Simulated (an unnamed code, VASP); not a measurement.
## Y: VASP beside the unnamed code

INCAR

```
PREC = Accurate ; ENCUT = 520
EDIFF = 1E-7 ; ISMEAR = -1
SIGMA = 0.08 ; LREAL = False
LASPH = True ; NELM = 60
ALGO = Normal ; ISIF = 2
LWAVE = False ; LCHARG = False
GGA = PE ; NBANDS = 30
```

Contents of KPOINTS:

```
Automatic mesh
0
Gamma
  10 10 3
```

File POSCAR:

```
Y
1.0
    2.8702305473      0.0000000000      0.0000000000
   -1.4351152737      2.4856925687      0.0000000000
    0.0000000000      0.0000000000      9.1237463633
Y
4
Direct
    0.0000000000      0.0000000000      0.0000000000
    0.0000000000      0.0000000000      0.5000000000
    0.3333333333      0.6666666667      0.2500000000
    0.6666666667      0.3333333333      0.7500000000
```

Input for the unnamed code:

```yaml
crystal:
  lattice:
    - [2.8702305473, 0.0, 0.0]
    - [-1.4351152737, 2.4856925687, 0.0]
    - [0.0, 0.0, 9.1237463633]
  atoms:
    - { symbol: "Y", position: [0.0, 0.0, 0.0] }
    - { symbol: "Y", position: [0.0, 0.0, 0.5] }
    - { symbol: "Y", position: [0.3333333333, 0.6666666667, 0.25] }
    - { symbol: "Y", position: [0.6666666667, 0.3333333333, 0.75] }
kpoints:
  mp_grid: { grid: [10, 10, 3] }
scf:
  occupations: { method: fermi_dirac, width: 0.08 }
hamiltonian:
  xc: pbe
  pseudopotentials: { kind: all_electron, lapw: { basis_error: 0.001 } }
output:
  forces: true
  stress: true
  eigenvalues: true
  populations: true
```

Change from the starting cell: volume scaled by 0.5, LAPW.

Alike in both runs: task single point; functional PBE; k mesh 10 × 10 × 3; occupations fermi-dirac, width 0.08 eV; no spin polarisation.

|  | VASP | unnamed code |
| --- | --- | --- |
| version | VASP 6.6.1 | unnamed code |
| potentials or method | VASP PAW PBE potentials, release 64 (Y_sv), cutoff 520 eV | all-electron LAPW, scalar-relativistic |

VASP gave:

* pressure (GPa): 76.7
* traceless stress, the component that is largest in VASP (GPa): 0.13

**Question.** Estimate the unnamed code's values.

**Answer.** Pressure (GPa): 76.9; traceless stress, the component that is largest in VASP (GPa): 0.00.

Both programs put the cell under a high pressure, so it lies far from rest at this level. The unnamed code ran all-electron here, and VASP with PAW potentials.

Noted on VASP's run: the cell as given lies far from equilibrium.

Time and hardware:

|  | VASP | unnamed code |
| --- | --- | --- |
| wall time | not given | 24 s |
| run on | 1 core | 1 thread |
| processor | AMD EPYC 9755 | Arm Neoverse V2 |
| launch command | `mpirun -np 1 vasp_std > vasp.out` | `dft run input.yaml --threads 1 --pin off --max-ram 3072MiB --backend cpu --events-out ev --progress --plain --runs-dir out` |

Each time is that of a single run on a shared host, so it is rough. A run may also have computed things that aren't shown. The unnamed code was a development build.
